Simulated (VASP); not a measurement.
# Fe (C2/c) in VASP: single point with LDA

Aim: the single point of Fe with LDA.

Program: VASP 6.6.1. These are calculated values, not measurements. Logs are shortened: lines on timing, memory, paths and dates and some standing lists are left out, and cuts for length are marked.

## (1) The cell of the first run

The typed cell holds 2 atoms: a = 3.942 Å, b = 3.942 Å, c = 2.306 Å, α = 98.21°, β = 98.21°, γ = 146.44°.

## (2) Single point, LDA, collinear spin, ferromagnetic start (8.61 Å³/atom)

Input file INCAR:

```
ALGO     = Normal         # electronic algorithm
EDIFF    = 1E-7           # SCF threshold, eV
ENCUT    = 520            # plane-wave cutoff, eV
ISIF     = 2              # what is computed and relaxed
ISMEAR   = -1             # smearing method
ISPIN    = 2              # spin polarisation
LASPH    = True           # aspherical terms in the spheres
LCHARG   = False          # write CHGCAR
LMAXMIX  = 4              # l up to which the mixer works
LORBIT   = 11             # projections on sites
LREAL    = False          # projectors in reciprocal space
LWAVE    = False          # write WAVECAR
MAGMOM   = -0.298 -0.298  # initial moments
NBANDS   = 19             # bands
NELM     = 150            # most SCF steps
PREC     = Accurate       # precision mode
SIGMA    = 0.05           # smearing width, eV
```

Input file KPOINTS:

```
k-points
0
Gamma
  18 18 17
```

Input file POSCAR:

```
Fe
1.0
   -2.6691206788      2.6681702138      1.1379128332
    2.6681702138     -2.6691206788      1.1379128332
    1.4177455214      1.4177455214     -1.1396536117
Fe
2
Direct
    0.9999754054      0.0000245946      1.0000000000
    0.7500245946      0.2499754054      0.5000000000
```

Potentials or basis: VASP PAW LDA potentials, release 64 (Fe).

The run is started by

```
> cat potpaw_LDA.64/Fe/POTCAR > POTCAR
> mpirun -np 1 vasp_std > vasp.out
```

OUTCAR:

```text
EDIFF = 1E-7
   ENCUT = 520
   ISIF = 2
   ISMEAR = -1
   ISPIN = 2
   LASPH = True
   LORBIT = 11
   LREAL = False
   NELM = 150
   PREC = Accurate

 ion  position               nearest neighbor table
   1  1.000  0.000  0.000-   2 2.21   2 2.21   2 2.21   2 2.21   2 2.73   2 2.73   2 2.74   2 2.74

   2  0.750  0.250  0.500-   1 2.21   1 2.21   1 2.21   1 2.21   1 2.73   1 2.73   1 2.74   1 2.74

  Warning from LATTYP: Got some problem with cell dimensions!
  Tried to take original basis but could not verify dimensions!
  LATTYP: Found a base centered monoclinic cell.
 ALAT       =     2.2758260633
 B/A-ratio  =     3.3166283172
 C/A-ratio  =     1.0121018807
 COS(beta)  =    -0.4927517136

  Lattice vectors:

 A1 = (   2.6691206788,  -2.6681702138,  -1.1379128332)
 A2 = (  -2.6681702138,   2.6691206788,  -1.1379128332)
 A3 = (   1.4167950564,   1.4167950564,   1.1361720547)

Analysis of symmetry for initial positions (statically):
=====================================================================
 Subroutine PRICEL returns:
 Original cell was already a primitive cell.

 Routine SETGRP: Setting up the symmetry group for a
 base centered monoclinic supercell.

 Subroutine GETGRP returns: Found  4 space group operations
 (whereof  2 operations were pure point group operations)
 out of a pool of  4 trial point group operations.

The static configuration has the point symmetry C_2 .
 The point group associated with its full space group is C_2h.

Analysis of symmetry for dynamics (positions and initial velocities):
=====================================================================
 Subroutine PRICEL returns:
 Original cell was already a primitive cell.

 Routine SETGRP: Setting up the symmetry group for a
 base centered monoclinic supercell.

 Subroutine GETGRP returns: Found  4 space group operations
 (whereof  2 operations were pure point group operations)
 out of a pool of  4 trial point group operations.

The dynamic configuration has the point symmetry C_2 .
 The point group associated with its full space group is C_2h.

Analysis of structural, dynamic, and magnetic symmetry:
=====================================================================
 Subroutine PRICEL returns:
 Original cell was already a primitive cell.

 Routine SETGRP: Setting up the symmetry group for a
 base centered monoclinic supercell.

 Subroutine GETGRP returns: Found  4 space group operations
 (whereof  2 operations were pure point group operations)
 out of a pool of  4 trial point group operations.

The overall configuration has the point symmetry C_2 .
 The point group associated with its full space group is C_2h.

 Subroutine INISYM returns: Found  4 space group operations
 (whereof  2 operations are pure point group operations),
 and found     1 'primitive' translations

----------------------------------------------------------------------------------------

                                     Primitive cell

  volume of cell :      17.2152

  direct lattice vectors                    reciprocal lattice vectors
    -2.669120679  2.668170214  1.137912833     0.082984884  0.270345854  0.439548531
     2.668170214 -2.669120679  1.137912833     0.270345854  0.082984884  0.439548531
     1.417745521  1.417745521 -1.139653612     0.352791038  0.352791038  0.000294676

  length of vectors
     3.941850213  3.941850213  2.306255641     0.522662685  0.522662685  0.498921958

  position of ions in fractional coordinates (direct lattice)
     0.999975405  0.000024595  0.000000000
     0.750024595  0.249975405  0.500000000

  ion indices of the primitive-cell ions
   primitive index   ion index
                 1           1
                 2           2

----------------------------------------------------------------------------------------

 KPOINTS: k-points

Automatic generation of k-mesh.
 Grid dimensions read from file:
 generate k-points for:   18   18   17

 Generating k-lattice:

  Cartesian coordinates                     Fractional coordinates (reciprocal lattice)
     0.004610271  0.015019214  0.024419363     0.055555556  0.000000000 -0.000000000
     0.015019214  0.004610271  0.024419363     0.000000000  0.055555556 -0.000000000
     0.020752414  0.020752414  0.000017334     0.000000000  0.000000000  0.058823529

  Length of vectors
     0.029036816  0.029036816  0.029348350

  Shift w.r.t. Gamma in fractional coordinates (k-lattice)
     0.000000000  0.000000000  0.000000000

 Subroutine IBZKPT returns following result:
 ===========================================

 Found   1459 irreducible k-points:

 Following reciprocal coordinates:
            Coordinates               Weight
  0.000000  0.000000  0.000000      1.000000
  0.055556  0.000000 -0.000000      4.000000
  0.111111  0.000000 -0.000000      4.000000
  0.166667  0.000000 -0.000000      4.000000
  0.222222  0.000000 -0.000000      4.000000
  0.277778  0.000000 -0.000000      4.000000
[... 16 lines left out ...]
 -0.277778  0.055556  0.000000      4.000000
 -0.222222  0.055556  0.000000      4.000000
 [... further k-points ...]
   k-points           NKPTS =   1459   k-points in BZ     NKDIM =   1459   number of bands    NBANDS=     19
   number of dos      NEDOS =    301   number of ions     NIONS =      2
   total plane-waves  NPLWV =  16200
   dimension x,y,z NGX =    30 NGY =   30 NGZ =   18
   dimension x,y,z NGXF=    60 NGYF=   60 NGZF=   36
   ions per type =               2
   NGX,Y,Z   is equivalent  to a cutoff of  12.65, 12.65, 12.98 a.u.
   NGXF,Y,Z  is equivalent  to a cutoff of  25.30, 25.30, 25.95 a.u.
 SYSTEM =  unknown system
   PREC   = accura    normal or accurate (medium, high low for compatibility)
   ISTART =      0    job   : 0-new  1-cont  2-samecut
   ICHARG =      2    charge: 1-file 2-atom 10-const
   ISPIN  =      2    spin polarized calculation?
   LNONCOLLINEAR =      F non collinear calculations
   LSORBIT =      F    spin-orbit coupling
   LASPH  =      T    aspherical Exc in radial PAW
   ENCUT  =  520.0 eV  38.22 Ry    6.18 a.u.   7.33  7.33  4.29*2*pi/ulx,y,z
   NELM   =    150;   NELMIN=  2; NELMDL= -5     # of ELM steps
   EDIFF  = 0.1E-06   stopping-criterion for ELM
   LREAL  =      F    real-space projection
   EDIFFG = 0.1E-05   stopping-criterion for IOM
   NSW    =      0    number of steps for IOM
   IBRION =     -1    ionic relax: 0-MD 1-quasi-New 2-CG
   NFREE  =      0    steps in history (QN), initial steepest desc. (CG)
   ISIF   =      2    stress and relaxation
   ISYM   =      2    0-nonsym 1-usesym 2-fastsym
   POTIM  = 0.5000    time-step for ionic-motion
   TEBEG  =    0.0;   TEEND  =   0.0 temperature during run
   PSTRESS=    0.0 pullay stress
   NELECT =      16.0000    total number of electrons
   NUPDOWN=      -1.0000    fix difference up-down
   EMIN   =  10.00;   EMAX   =-10.00  energy-range for DOS
   EFERMI =   0.00;   METHOD = LEGACY
   ISMEAR =    -1;   SIGMA  =   0.05  broadening in eV -4-tet -1-fermi 0-gaus
   EFERMI_NEDOS =   21; number of points for ismear=-14 and -15
   IALGO  =     38    algorithm
   IMIX   =      4    mixing-type and parameters
     AMIX     =   0.40;   BMIX     =  1.00
     AMIX_MAG =   1.60;   BMIX_MAG =  1.00
  volume/ion in A,a.u.               =       8.61        58.09
  Fermi-wavevector in a.u.,A,eV,Ry     =   1.597634  3.019091 34.727993  2.552435
  Thomas-Fermi vector in A             =   2.695210
   LORBIT       =     11    0 simple, 1 ext, 2 COOP (PROOUT), +10 PAW based schemes
   GGA     = CA    functional components
   LHFCALC =     F    Hartree Fock is set to
   AEXX    =    0.0000 exact exchange contribution
   IVDW    =     0    specifies the selected vdW correction
   LEPSILON=     F    determine dielectric tensor
   LRPA    =     F    only Hartree local field effects (RPA)
 spin polarized calculation
  energy-cutoff  :      520.00
  volume of cell :       17.22
 maximum number of plane-waves:       480
 NGX is ok and might be reduce to    30
   NGX = 15   NGY = 15   NGZ =  9

 number of electron      16.0000006 magnetization      -0.0003211

 Free energy of the ion-electron system (eV)
  ---------------------------------------------------
  ext. energy  EPLUGINS =         0.00000000
  ---------------------------------------------------
  free energy    TOTEN  =       -18.00552263 eV

  energy without entropy =      -17.97974863  energy(sigma->0) =      -17.99263563

 E-fermi :   8.9104     XC(G=0): -15.0625

 val. band max:        8.9102660339   @ k =   0.4444   0.4444   0.4706
 cond. band min:       8.9103723916   @ k =  -0.4444   0.1667   0.2353
 fundamental gap:      0.0001063577
 Fermi energy:         8.9103572232

 spin component 1

 k-point     1 :       0.0000    0.0000    0.0000
  band No.  band energies     occupation
      1      -0.9179      1.00000
      2       3.0316      1.00000
      3       6.1576      1.00000
      4       6.6963      1.00000
      5       7.2558      1.00000
      6       7.2635      1.00000
[... 11 lines left out ...]
     18      40.5767      0.00000
     19      40.9381      0.00000
[... 489 lines left out ...]
      3       5.7078      1.00000
      4       6.1711      1.00000
      5       6.7016      1.00000
      6       7.0743      1.00000
[... 11 lines left out ...]
     18      35.8761      0.00000
     19      38.1711      0.00000

 [... further k-points ...]

 Fermi energy:         8.9103572232

 spin component 2

 k-point     1 :       0.0000    0.0000    0.0000
  band No.  band energies     occupation
      1      -0.9180      1.00000
      2       3.0316      1.00000
      3       6.1575      1.00000
      4       6.6962      1.00000
      5       7.2557      1.00000
      6       7.2634      1.00000
[... 11 lines left out ...]
     18      40.5767      0.00000
     19      40.9381      0.00000
[... 489 lines left out ...]
      3       5.7077      1.00000
      4       6.1710      1.00000
      5       6.7015      1.00000
      6       7.0741      1.00000
[... 11 lines left out ...]
     18      35.8760      0.00000
     19      38.1710      0.00000

 [... further k-points ...]

------------------------ aborting loop because EDIFF is reached ----------------------------------------

  FORCE on cell =-STRESS in cart. coord.  units (eV):
  Direction    XX          YY          ZZ          XY          YZ          ZX
  --------------------------------------------------------------------------------------
  -------------------------------------------------------------------------------------
  Total        5.9981365      5.9981365      5.7316544     -0.0854057      0.0262399      0.0262399
  in kB      558.2318417    558.2318417    533.4310047     -7.9484965      2.4420828      2.4420820
  external PRESSURE =     549.9648961 kB  Pullay stress =       0.0000000 kB

 VOLUME and BASIS-vectors are now :
 -----------------------------------------------------------------------------
  energy-cutoff  :      520.00
  volume of cell :       17.22
      direct lattice vectors                 reciprocal lattice vectors
    -2.669120679  2.668170214  1.137912833     0.082984884  0.270345854  0.439548531
     2.668170214 -2.669120679  1.137912833     0.270345854  0.082984884  0.439548531
     1.417745521  1.417745521 -1.139653612     0.352791038  0.352791038  0.000294676

 POSITION                                       TOTAL-FORCE (eV/Angst)
 -----------------------------------------------------------------------------------
     -2.66899      2.66804      1.13791         0.004439     -0.004439     -0.000000
     -0.62606      2.04285      0.56809        -0.004439      0.004439      0.000000
 -----------------------------------------------------------------------------------
    total drift:                               -0.000000     -0.000000      0.000000

  FREE ENERGIE OF THE ION-ELECTRON SYSTEM (eV)
  ---------------------------------------------------
  free  energy   TOTEN  =       -18.0055226331 eV

  energy  without entropy=      -17.9797486340  energy(sigma->0) =      -17.99263563

 total charge

# of ion       s       p       d       tot
------------------------------------------
    1        0.633   0.810   6.597   8.040
    2        0.633   0.810   6.597   8.040
--------------------------------------------------
tot          1.266   1.621  13.193  16.080

 magnetization (x)

# of ion       s       p       d       tot
------------------------------------------
    1        0.000  -0.000  -0.000  -0.000
    2        0.000  -0.000  -0.000  -0.000
--------------------------------------------------
tot          0.000  -0.000  -0.000  -0.000
```

Run time: 37 min. Hardware: 1 thread of Oxide Virtual Turin-like, shared host; peak memory 0.67 GiB.

What came out:

| Quantity | Value |
| --- | --- |
| Free energy | -18.0055 eV |
| Pressure | 55.0 GPa |
| Largest force | 0.006 eV/Å |
| Band gap on the k mesh | zero (filled and empty bands overlap) |
| Net moment | 0.00 μB per cell |

Forces in eV/Å, atoms in the order of the input:
```
Fe   0.004 -0.004  0.000
Fe  -0.004  0.004  0.000
```

Caveat: the cell stands under pressure.
